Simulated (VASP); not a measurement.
Input of a VASP 6.6.1 run:

INCAR

```
  PREC = Accurate
  ENCUT = 520
  EDIFF = 1E-6
  ISMEAR = 0
  SIGMA = 0.1
  LREAL = F
  LASPH = T
  NELM = 120
  ALGO = Normal
  ISIF = 2
  LWAVE = F
  LCHARG = F
  GGA = PS
  NBANDS = 34
  GGA_COMPAT = F
  NELMDL = -8
```

Contents of KPOINTS:

```
Automatic mesh
0
Gamma
  3 3 1
```

The input POSCAR:

```
Al12H2C
1.0
    5.7275650000      0.0000000000      0.0000000000
    2.8637820000      4.9602170000      0.0000000000
    0.0000000000      0.0000000000     15.6765370000
Al C H
12 1 2
Direct
    0.1666666208      0.1666667003      0.0637895984
    0.6666667081      0.1666667003      0.0637895984
    0.1666666712      0.6666665995      0.0637895984
    0.6666667585      0.6666665995      0.0637895984
   -0.1574556914      0.3199952744      0.2104536863
    0.3438502930      0.3205240819      0.2124758804
   -0.1575935599      0.8192587139      0.2089957750
    0.3426786871      0.8202913300      0.2096463013
    0.0197713825     -0.0334773660      0.3494826058
    0.5195508745     -0.0279701473      0.3616388620
    0.0468306029      0.4216936477      0.3636430673
    0.5415026068      0.4291477570      0.3652996194
    0.6986184897      0.6263403395      0.4217187763
    1.1867912350      0.6450707701      0.4027774757
    0.6938271365      0.6380593833      0.4920283096
```

Potentials or basis: VASP PAW PBE potentials, release 64 (Al, C, H).

Launch:

```console
$ cat potpaw_PBE.64/Al/POTCAR potpaw_PBE.64/C/POTCAR potpaw_PBE.64/H/POTCAR > POTCAR
$ mpirun -np 1 vasp_std > vasp.out
```

(1) Predict the band gap on the k mesh.

(2) What does it give for the largest force?

Results:

(1) zero (bands 21 and 22 overlap by 0.59 eV).

(2) 0.170 eV/Å.

Caveat: the k points lie up to 0.42 Å⁻¹ apart, too coarse for converged energies and pressures of a metal; there is no dipole correction, which matters where the two faces differ; the PAW data sets were made with another functional, which shifts forces and pressure a little.

The PBEsol single point behind this (15 atoms in its input) took 4.3 min of wall time on one MPI rank of Intel Xeon 8481C. The host was shared, so the time is rough.
